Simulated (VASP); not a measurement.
# WS2 (P1) in VASP: single point with PBEsol

Aim: the single point of WS2 with PBEsol.

All numbers are computed with VASP 6.6.1; they aren't measurements. Logs are shortened: lines on timing, memory, paths and dates and some standing lists are left out, and cuts for length are marked.

## (1) The cell of the first run

The typed cell holds 6 atoms: a = 3.292 Å, b = 3.235 Å, c = 12.663 Å, α = 90.25°, β = 93.23°, γ = 120.56°.

## (2) Single point, PBEsol (atoms moved at random and the cell strained at random)

Input file INCAR:

```
PREC     = Accurate       # precision mode
ENCUT    = 520            # plane-wave cutoff, eV
EDIFF    = 1E-7           # SCF threshold, eV
ISMEAR   = 0              # smearing method
SIGMA    = 0.05           # smearing width, eV
LREAL    = F              # projectors in reciprocal space
LASPH    = T              # aspherical terms in the spheres
NELM     = 60             # most SCF steps
ALGO     = Normal         # electronic algorithm
ISIF     = 2              # what is computed and relaxed
LWAVE    = F              # write WAVECAR
LCHARG   = T              # write CHGCAR
GGA      = PS             # functional
LELF     = T              # ELF
LVHAR    = T            
NBANDS   = 35             # bands
```

Input file KPOINTS:

```
Automatic mesh
0
Gamma
  12 12 4
```

Input file POSCAR:

```
WS2
1.0
    3.2911491100     -0.0002181458     -0.0917872788
   -1.6457634748      2.7855091217     -0.0077252718
   -0.3607990904     -0.2433718250     12.6557621287
W S
2 4
Direct
    0.3510144747      0.6465652230      0.2398750822
    0.6683747203      0.3457982847      0.7630891575
    0.4006092407      0.6932588890      0.6156424039
    0.6015600611      0.2709067643      0.1202068611
    0.3062501853      0.6760278152      0.8796884384
    0.6721913179      0.3674430238      0.3814980569
```

Potentials or basis: VASP PAW PBE potentials, release 64 (W_sv, S).

Launch:

```sh
$ cat potpaw_PBE.64/W_sv/POTCAR potpaw_PBE.64/S/POTCAR > POTCAR
$ mpirun -np 1 vasp_std > vasp.out
```

OUTCAR:

```text
PREC = Accurate
   ENCUT = 520
   EDIFF = 1E-7
   ISMEAR = 0
   LREAL = F
   LASPH = T
   NELM = 60
   ISIF = 2
   GGA = PS

 ion  position               nearest neighbor table
   1  0.351  0.647  0.240-   4 2.35   4 2.37   6 2.43   4 2.52   6 2.65   6 2.73
   2  0.668  0.346  0.763-   5 2.26   5 2.43   5 2.49   3 2.52   3 2.57   3 2.89
   3  0.401  0.693  0.616-   2 2.52   2 2.57   2 2.89
   4  0.602  0.271  0.120-   1 2.35   1 2.37   1 2.52
   5  0.306  0.676  0.880-   2 2.26   2 2.43   2 2.49
   6  0.672  0.367  0.381-   1 2.43   1 2.65   1 2.73

  LATTYP: Found a triclinic cell.
 ALAT       =     3.2365170256
 B/A-ratio  =     0.9996474670
 C/A-ratio  =     3.9126143338
 COS(alpha) =     0.0044396414
 COS(beta)  =     0.0617527005
 COS(gamma) =     0.4823930788

  Lattice vectors:

 A1 = (  -1.6453856352,  -2.7852909759,   0.0995125506)
 A2 = (   1.6457634748,  -2.7855091217,   0.0077252718)
 A3 = (  -0.3607990904,  -0.2433718250,  12.6557621287)

Analysis of symmetry for initial positions (statically):
=====================================================================
 Subroutine PRICEL returns:
 Original cell was already a primitive cell.

 Routine SETGRP: Setting up the symmetry group for a
 triclinic supercell.

 Subroutine GETGRP returns: Found  1 space group operations
 (whereof  1 operations were pure point group operations)
 out of a pool of  2 trial point group operations.

The static configuration has the point symmetry C_1 .

Analysis of symmetry for dynamics (positions and initial velocities):
=====================================================================
 Subroutine PRICEL returns:
 Original cell was already a primitive cell.

 Routine SETGRP: Setting up the symmetry group for a
 triclinic supercell.

 Subroutine GETGRP returns: Found  1 space group operations
 (whereof  1 operations were pure point group operations)
 out of a pool of  2 trial point group operations.

The dynamic configuration has the point symmetry C_1 .

 Subroutine INISYM returns: Found  1 space group operations
 (whereof  1 operations are pure point group operations),
 and found     1 'primitive' translations

----------------------------------------------------------------------------------------

                                     Primitive cell

  volume of cell :     115.8823

  direct lattice vectors                    reciprocal lattice vectors
     3.291149110 -0.000218146 -0.091787279     0.304195426  0.179761544  0.012129047
    -1.645763475  2.785509122 -0.007725272     0.000216593  0.359147940  0.006912633
    -0.360799090 -0.243371825 12.655762129     0.002206342  0.001522969  0.079107578

  length of vectors
     3.292428802  3.235376046 12.663242906     0.353547994  0.359214524  0.079152993

  position of ions in fractional coordinates (direct lattice)
     0.351014475  0.646565223  0.239875082
     0.668374720  0.345798285  0.763089157
     0.400609241  0.693258889  0.615642404
     0.601560061  0.270906764  0.120206861
     0.306250185  0.676027815  0.879688438
     0.672191318  0.367443024  0.381498057

  ion indices of the primitive-cell ions
   primitive index   ion index
                 1           1
                 2           2
                 3           3
                 4           4
                 5           5
                 6           6

----------------------------------------------------------------------------------------

 KPOINTS: Automatic mesh

Automatic generation of k-mesh.
 Grid dimensions read from file:
 generate k-points for:   12   12    4

 Generating k-lattice:

  Cartesian coordinates                     Fractional coordinates (reciprocal lattice)
     0.025349619  0.014980129  0.001010754     0.083333333  0.000000000  0.000000000
     0.000018049  0.029928995  0.000576053     0.000000000  0.083333333 -0.000000000
     0.000551586  0.000380742  0.019776895    -0.000000000  0.000000000  0.250000000

  Length of vectors
     0.029462333  0.029934544  0.019788248

  Shift w.r.t. Gamma in fractional coordinates (k-lattice)
     0.000000000  0.000000000  0.000000000

 Subroutine IBZKPT returns following result:
 ===========================================

 Found    292 irreducible k-points:

 Following reciprocal coordinates:
            Coordinates               Weight
  0.000000  0.000000  0.000000      1.000000
  0.083333 -0.000000  0.000000      2.000000
  0.166667 -0.000000 -0.000000      2.000000
  0.250000  0.000000 -0.000000      2.000000
  0.333333  0.000000 -0.000000      2.000000
  0.416667 -0.000000  0.000000      2.000000
[... 16 lines left out ...]
  0.250000  0.166667  0.000000      2.000000
  0.333333  0.166667 -0.000000      2.000000
 [... further k-points ...]
   k-points           NKPTS =    292   k-points in BZ     NKDIM =    292   number of bands    NBANDS=     35
   number of dos      NEDOS =    301   number of ions     NIONS =      6
   total plane-waves  NPLWV =  55296
   dimension x,y,z NGX =    24 NGY =   24 NGZ =   96
   dimension x,y,z NGXF=    48 NGYF=   48 NGZF=  192
   ions per type =               2   4
   NGX,Y,Z   is equivalent  to a cutoff of  12.12, 12.33, 12.60 a.u.
   NGXF,Y,Z  is equivalent  to a cutoff of  24.24, 24.66, 25.21 a.u.
 SYSTEM =  unknown system
   PREC   = accura    normal or accurate (medium, high low for compatibility)
   ISTART =      0    job   : 0-new  1-cont  2-samecut
   ICHARG =      2    charge: 1-file 2-atom 10-const
   ISPIN  =      1    spin polarized calculation?
   LNONCOLLINEAR =      F non collinear calculations
   LSORBIT =      F    spin-orbit coupling
   LASPH  =      T    aspherical Exc in radial PAW
   ENCUT  =  520.0 eV  38.22 Ry    6.18 a.u.   6.12  6.02 23.55*2*pi/ulx,y,z
   NELM   =     60;   NELMIN=  2; NELMDL= -5     # of ELM steps
   EDIFF  = 0.1E-06   stopping-criterion for ELM
   LREAL  =      F    real-space projection
   EDIFFG = 0.1E-05   stopping-criterion for IOM
   NSW    =      0    number of steps for IOM
   IBRION =     -1    ionic relax: 0-MD 1-quasi-New 2-CG
   NFREE  =      0    steps in history (QN), initial steepest desc. (CG)
   ISIF   =      2    stress and relaxation
   ISYM   =      2    0-nonsym 1-usesym 2-fastsym
   POTIM  = 0.5000    time-step for ionic-motion
   TEBEG  =    0.0;   TEEND  =   0.0 temperature during run
   PSTRESS=    0.0 pullay stress
   NELECT =      52.0000    total number of electrons
   NUPDOWN=      -1.0000    fix difference up-down
   EMIN   =  10.00;   EMAX   =-10.00  energy-range for DOS
   EFERMI =   0.00;   METHOD = LEGACY
   ISMEAR =     0;   SIGMA  =   0.05  broadening in eV -4-tet -1-fermi 0-gaus
   EFERMI_NEDOS =   21; number of points for ismear=-14 and -15
   IALGO  =     38    algorithm
   IMIX   =      4    mixing-type and parameters
     AMIX     =   0.40;   BMIX     =  1.00
     AMIX_MAG =   1.60;   BMIX_MAG =  1.00
  volume/ion in A,a.u.               =      19.31       130.34
  Fermi-wavevector in a.u.,A,eV,Ry     =   1.253344  2.368477 21.372998  1.570871
  Thomas-Fermi vector in A             =   2.387201
   LORBIT       =      0    0 simple, 1 ext, 2 COOP (PROOUT), +10 PAW based schemes
   GGA     = PS    functional components
   LHFCALC =     F    Hartree Fock is set to
   AEXX    =    0.0000 exact exchange contribution
   IVDW    =     0    specifies the selected vdW correction
   LEPSILON=     F    determine dielectric tensor
   LRPA    =     F    only Hartree local field effects (RPA)
 non-spin polarized calculation
 Gauss-broadening in eV      SIGMA  =   0.05
  energy-cutoff  :      520.00
  volume of cell :      115.88
 maximum number of plane-waves:      3157
   NGX = 13   NGY = 13   NGZ = 47

 number of electron      52.0000001 magnetization

 Free energy of the ion-electron system (eV)
  ---------------------------------------------------
  ext. energy  EPLUGINS =         0.00000000
  ---------------------------------------------------
  free energy    TOTEN  =       -48.47761813 eV

  energy without entropy =      -48.47761812  energy(sigma->0) =      -48.47761812

 E-fermi :   6.6703     XC(G=0): -10.7612

 val. band max:        6.5004503674   @ k =   0.0000   0.0000   0.0000
 cond. band min:       6.8421801766   @ k =   0.1667   0.1667  -0.0000
 fundamental gap:      0.3417298092
 Fermi energy:         6.6703476451

 k-point     1 :       0.0000    0.0000    0.0000
  band No.  band energies     occupation
      1     -68.3952      2.00000
      2     -68.3881      2.00000
      3     -32.5848      2.00000
      4     -32.5789      2.00000
      5     -32.5031      2.00000
      6     -32.4521      2.00000
[... 27 lines left out ...]
     34       9.3643      0.00000
     35      10.7034      0.00000

 k-point     2 :       0.0833   -0.0000    0.0000
  band No.  band energies     occupation
      1     -68.3944      2.00000
      2     -68.3874      2.00000
      3     -32.5835      2.00000
      4     -32.5763      2.00000
      5     -32.5180      2.00000
      6     -32.4653      2.00000
[... 27 lines left out ...]
     34       9.4376      0.00000
     35      11.1085      0.00000

 k-point     3 :       0.1667   -0.0000   -0.0000
  band No.  band energies     occupation
      1     -68.3923      2.00000
      2     -68.3854      2.00000
      3     -32.5890      2.00000
      4     -32.5696      2.00000
      5     -32.5501      2.00000
      6     -32.5071      2.00000
[... 27 lines left out ...]
     34       9.6633      0.00000
     35      11.9006      0.00000
[... 723 lines left out ...]
 k-point    23 :       0.2500    0.1667    0.0000
  band No.  band energies     occupation
      1     -68.3851      2.00000
      2     -68.3783      2.00000
      3     -32.6925      2.00000
      4     -32.6302      2.00000
      5     -32.5459      2.00000
      6     -32.5433      2.00000
[... 27 lines left out ...]
     34       9.9906      0.00000
     35      12.1827      0.00000

 k-point    24 :       0.3333    0.1667   -0.0000
  band No.  band energies     occupation
      1     -68.3835      2.00000
      2     -68.3766      2.00000
      3     -32.7253      2.00000
      4     -32.6587      2.00000
      5     -32.5446      2.00000
      6     -32.5380      2.00000
[... 27 lines left out ...]
     34       9.8079      0.00000
     35      11.3562      0.00000

 [... further k-points ...]

------------------------ aborting loop because EDIFF is reached ----------------------------------------

  FORCE on cell =-STRESS in cart. coord.  units (eV):
  Direction    XX          YY          ZZ          XY          YZ          ZX
  --------------------------------------------------------------------------------------
  -------------------------------------------------------------------------------------
  Total       -8.8180294     -7.1426739    -10.2542437      1.2786786     -0.1263108      5.4142807
  in kB     -121.9172279    -98.7539239   -141.7741894     17.6788881     -1.7463614     74.8573253
  external PRESSURE =    -120.8151137 kB  Pullay stress =       0.0000000 kB

 VOLUME and BASIS-vectors are now :
 -----------------------------------------------------------------------------
  energy-cutoff  :      520.00
  volume of cell :      115.88
      direct lattice vectors                 reciprocal lattice vectors
     3.291149110 -0.000218146 -0.091787279     0.304195426  0.179761544  0.012129047
    -1.645763475  2.785509122 -0.007725272     0.000216593  0.359147940  0.006912633
    -0.360799090 -0.243371825 12.655762129     0.002206342  0.001522969  0.079107578

 POSITION                                       TOTAL-FORCE (eV/Angst)
 -----------------------------------------------------------------------------------
      0.00460      1.74256      2.99859        -2.204428     -0.216855      3.053610
      1.35530      0.77736      9.59346        -0.998611     -0.610408     -4.111387
     -0.04460      1.78116      7.74930        -0.910397     -0.195502      3.350313
      1.49060      0.72523      1.46400         1.034749      0.755592     -0.063945
     -0.42206      1.66892     11.09980         1.924881      0.778342      0.686341
      1.46991      0.93052      4.76361         1.153807     -0.511168     -2.914933
 -----------------------------------------------------------------------------------
    total drift:                               -0.000000     -0.000037     -0.000169

  FREE ENERGIE OF THE ION-ELECTRON SYSTEM (eV)
  ---------------------------------------------------
  free  energy   TOTEN  =       -48.4776181254 eV

  energy  without entropy=      -48.4776181239  energy(sigma->0) =      -48.47761812
```

Wall time 29 min (1 thread of AMD EPYC (Zen 3), shared host); peak memory 0.87 GiB.

What came out:

* Free energy: -48.4776 eV
* Pressure: -12.1 GPa
* Largest force: 4.275 eV/Å
* Band gap on the k mesh: 0.34 eV (least direct gap 0.82 eV)

Forces on the atoms (eV/Å):
```
W   -2.204 -0.217  3.054
W   -0.999 -0.610 -4.111
S   -0.910 -0.196  3.350
S    1.035  0.756 -0.064
S    1.925  0.778  0.686
S    1.154 -0.511 -2.915
```

Levels at points of the mesh, in eV from the valence-band top:
| k point | band 24 | band 25 | band 26 | band 27 | band 28 | band 29 |
| --- | --- | --- | --- | --- | --- | --- |
| (0.00, 0.00, 0.00) | -1.21 | -1.01 | 0.00 | 0.82 | 0.99 | 1.34 |
| (0.50, 0.00, 0.00) | -1.66 | -1.58 | -1.13 | 1.54 | 1.68 | 1.81 |
| (0.00, 0.50, 0.00) | -1.74 | -1.15 | -1.01 | 1.70 | 1.79 | 1.85 |
| (0.50, 0.50, 0.00) | -1.59 | -1.34 | -1.09 | 1.64 | 1.72 | 1.99 |
| (0.00, 0.00, 0.50) | -1.23 | -0.72 | -0.02 | 0.84 | 0.99 | 1.34 |
| (0.50, 0.00, 0.50) | -1.67 | -1.60 | -1.14 | 1.58 | 1.68 | 1.81 |
| (0.00, 0.50, 0.50) | -1.69 | -1.24 | -0.96 | 1.71 | 1.80 | 1.97 |
| (0.50, 0.50, 0.50) | -1.49 | -1.41 | -1.09 | 1.64 | 1.72 | 2.08 |

Caveat: the cell differs from its parent crystal (atoms moved at random and the cell strained at random); the cell stands under tension; the PAW data sets were made with another functional, which shifts forces and pressure a little; spin-orbit coupling is left out, which moves the levels of the heavy elements. A k mesh can miss the band edges.
